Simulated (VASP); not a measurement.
**GaN: single point with PBE**

GaN:

```
Ga N
1.0
     2.25350   -2.25350    0.00000
     2.25350    0.00000   -2.25350
    13.14557    6.94822    6.94822
Ga N
6 6
Cartesian
  3.5677 -0.9393 -0.9393
  8.0747 8.0747 8.0747
  3.5677 1.3142 1.3142
  8.0747 3.5677 3.5677
  3.5677 3.5677 3.5677
  8.0747 5.8212 5.8212
  6.9480 2.4410 2.4410
  6.9480 0.1875 0.1875
  6.9480 4.6945 4.6945
  11.4550 6.9480 6.9480
  6.9480 6.9480 6.9480
  2.4410 0.1875 0.1875
```

```
Program                : VASP 6.6.1
Task                   : single point
Functional             : PBE
Potentials or basis    : VASP PAW PBE potentials, release 64 (Ga_d, N)
Cutoff                 : 520 eV
k mesh                 : 10 × 10 × 2
Occupations            : gaussian, width 0.05 eV
Spin                   : no spin polarisation
Dipole correction      : no
Further INCAR settings : ALGO = Normal; EDIFF = 1e-06; NBANDS = 66
```

The pressure is 4.8 GPa and the largest force is 0.759 eV/Å. The band gap on the k mesh is 1.62 eV.

Forces on the atoms (eV/Å):
```
Ga   0.264 -0.403 -0.403
Ga   0.003 -0.050 -0.050
Ga   0.040  0.015  0.015
Ga   0.018  0.017  0.017
Ga   0.020  0.016  0.016
Ga   0.027  0.013  0.013
N   -0.016 -0.017 -0.017
N    0.001 -0.022 -0.022
N   -0.022 -0.015 -0.015
N   -0.355  0.474  0.474
N   -0.078  0.004  0.004
N    0.099 -0.032 -0.032
```

Stress tensor (GPa, compression positive):
```
 5.90  0.83  0.83
 0.83  4.21 -1.70
 0.83 -1.70  4.21
```

Levels at points of the mesh, in eV from the valence-band top:
```
           k point  band 50  band 51  band 52  band 53  band 54  band 55  band 56  band 57  band 58  band 59
(0.00, 0.00, 0.00)    -0.31    -0.31    -0.12    -0.04     0.00     1.62     3.21     3.26     4.37     4.38
(0.50, 0.00, 0.00)    -1.94    -1.56    -1.46    -1.18    -1.12     3.64     3.69     4.68     4.98     5.29
(0.50, 0.50, 0.00)    -2.15    -1.54    -1.51    -1.03    -0.89     3.15     4.35     4.39     4.71     5.66
(0.00, 0.00, 0.50)    -0.53    -0.22    -0.16    -0.12    -0.09     2.25     2.33     3.95     3.98     4.51
(0.50, 0.00, 0.50)    -2.27    -1.58    -1.51    -1.14    -0.95     3.32     4.36     4.45     4.46     5.50
(0.50, 0.50, 0.50)    -1.96    -1.42    -1.20    -1.19    -1.14     3.43     3.62     5.00     5.11     5.31
```

Run time: 7.4 min on 1 thread of Intel(R) Xeon(R) Platinum 8488C (Sapphire Rapids), with other jobs on the host, peak memory 0.5 GiB.

Caveat: the cell stands under pressure.
